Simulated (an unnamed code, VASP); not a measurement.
# Two plane-wave programs on TiMo17S35

```
Mo S Ti
1.0
     9.36699    0.00000    0.00000
    -4.68349    8.11205    0.00000
     0.00000    0.00000   12.08270
Mo S Ti
17 35 1
Direct
  0.22266 0.11121 0.25047
  0.11115 0.22745 0.75341
  0.22235 0.44425 0.25030
  0.11113 0.55032 0.75341
  0.22266 0.77760 0.25047
  0.11058 0.88860 0.74779
  0.55590 0.11103 0.25119
  0.44295 0.22334 0.74861
  0.55573 0.44412 0.25065
  0.55572 0.77776 0.25065
  0.44297 0.88625 0.74861
  0.88891 0.11101 0.25058
  0.77983 0.22324 0.74971
  0.88892 0.44406 0.25057
  0.77879 0.55427 0.74702
  0.88897 0.77756 0.25059
  0.77880 0.89119 0.74702
  0.22169 0.11799 0.62166
  0.11143 0.22237 0.37973
  0.22038 0.11025 0.87761
  0.11121 0.22212 0.12132
  0.11143 0.55521 0.37974
  0.22393 0.44529 0.88092
  0.11123 0.55525 0.12131
  0.22171 0.77034 0.62166
  0.11147 0.88882 0.37945
  0.22041 0.77679 0.87762
  0.11130 0.88873 0.12140
  0.55496 0.11081 0.62163
  0.44459 0.22238 0.37995
  0.55367 0.11016 0.87621
  0.44514 0.22215 0.12154
  0.55138 0.44515 0.62130
  0.44421 0.55518 0.37982
  0.55775 0.44630 0.87795
  0.44470 0.55543 0.12160
  0.55140 0.77289 0.62130
  0.44458 0.88836 0.37996
  0.55776 0.77808 0.87795
  0.44515 0.88914 0.12154
  0.89558 0.12016 0.62085
  0.77833 0.22225 0.37998
  0.88939 0.11054 0.87869
  0.77753 0.22185 0.12154
  0.89556 0.44211 0.62085
  0.77789 0.55517 0.37974
  0.88941 0.44553 0.87867
  0.77784 0.55514 0.12138
  0.88873 0.77769 0.61899
  0.77788 0.88887 0.37974
  0.88847 0.77757 0.87458
  0.77783 0.88884 0.12138
  0.44183 0.55423 0.75384
```

Alike in both runs: functional PBE; k mesh 1 × 1 × 1; occupations fermi-dirac, width 0.01 eV; no spin polarisation.

The unnamed code relaxed the structure, and its values are those at the end. VASP's run is a single point on that final structure, the one shown.

|  | VASP | unnamed code |
| --- | --- | --- |
| version | VASP 6.6.1 | unnamed code |
| potentials or method | VASP PAW PBE potentials, release 64 (Mo_sv, S, Ti_sv), cutoff 400 eV | plane-wave PAW DFT |
| valence electrons in the cell | 460 | 460 |

```tsv
	VASP	unnamed code	unnamed code less VASP
rms of the force components (eV/Å)	0.007	0.004	-0.0036
```

Cost of the runs:

- unnamed code: 21 s of wall time on 8 threads of an Intel Xeon Platinum 8259CL (Skylake/Cascade Lake), started by `dft run input.yaml --threads 8 --pin off --max-ram 19783MiB --backend cpu --events-out ev --progress --plain --runs-dir out`.

Each time is that of a single run on a host shared with other jobs, which can slow it. The unnamed code's time covers its whole relaxation, of 6 steps. The unnamed code was a development build. These times show the scale of the cost.
